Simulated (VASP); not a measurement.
Input of a VASP 6.6.1 run:

Contents of INCAR:

```
SYSTEM = HfC5
  PREC = Accurate
  ENCUT = 600
  EDIFF = 1E-7
  ISMEAR = 0
  SIGMA = 0.2
  LREAL = .False.
  LASPH = .True.
  NELM = 120
  ALGO = Normal
  ISIF = 3
  LWAVE = .False.
  LCHARG = .False.
  GGA = PE
  IBRION = 2
  NSW = 36
  EDIFFG = -0.08
  GGA_COMPAT = .False.
  NELMIN = 4
```

Contents of KPOINTS:

```
Automatic mesh
0
Gamma
  5 5 2
  0 0 0
```

File POSCAR:

```
HfC5
1.0
    3.7467220000      0.0000000000      0.0000000000
   -1.8733610000      3.2447564300      0.0000000000
    0.0000000000      0.0000000000      7.8725735600
Hf C
1 5
Direct
    0.0000000000      0.0000000000      0.0000000000
    0.0000000000      0.0000000000      0.2492654300
    0.0000000000      0.0000000000      0.7507345700
    0.0000000000      0.0000000000      0.5000000000
    0.3333333300      0.6666666700      0.5000000000
    0.6666666700      0.3333333300      0.5000000000
```

Potentials or basis: VASP PAW PBE potentials, release 64 (Hf_pv, C).

Command:

```bash
$ cat potpaw_PBE.64/Hf_pv/POTCAR potpaw_PBE.64/C/POTCAR > POTCAR
$ mpirun -np 1 vasp_std > vasp.out
```

Q: Estimate the relaxed volume.

A: 13.44 Å³/atom.

Q: Predict the relaxed cell.

A: a = 3.641 Å, b = 3.641 Å, c = 7.023 Å, α = 90.00°, β = 90.00°, γ = 120.00°.

Q: What does it give for the band gap on the k mesh?

A: Zero (bands 15 and 16 overlap by 0.66 eV).

Final structure:
```yaml
crystal:
  lattice:
    - [3.64070, 0.00000, 0.00000]
    - [-1.82035, 3.15294, 0.00000]
    - [0.00000, 0.00000, 7.02350]
  atoms:
    - { symbol: Hf, position: [0.00000, 0.00000, 0.00000] }
    - { symbol: C, position: [0.00000, 0.00000, 0.30890] }
    - { symbol: C, position: [0.00000, 0.00000, 0.69110] }
    - { symbol: C, position: [0.00000, 0.00000, 0.50000] }
    - { symbol: C, position: [0.33333, 0.66667, 0.50000] }
    - { symbol: C, position: [0.66667, 0.33333, 0.50000] }
```

Caveat: the k points lie up to 0.45 Å⁻¹ apart in the final cell, too coarse for converged energies and pressures of a metal; the volume moved by over 15 % at a fixed basis, so the end points are rough; spin-orbit coupling is left out, which moves the levels of the heavy elements.

Run time: the PBE cell relaxation behind this (6 atoms in its input) took 8.6 min of wall time on one MPI rank of Intel Xeon (Emerald Rapids). The host was shared, so the time is rough.
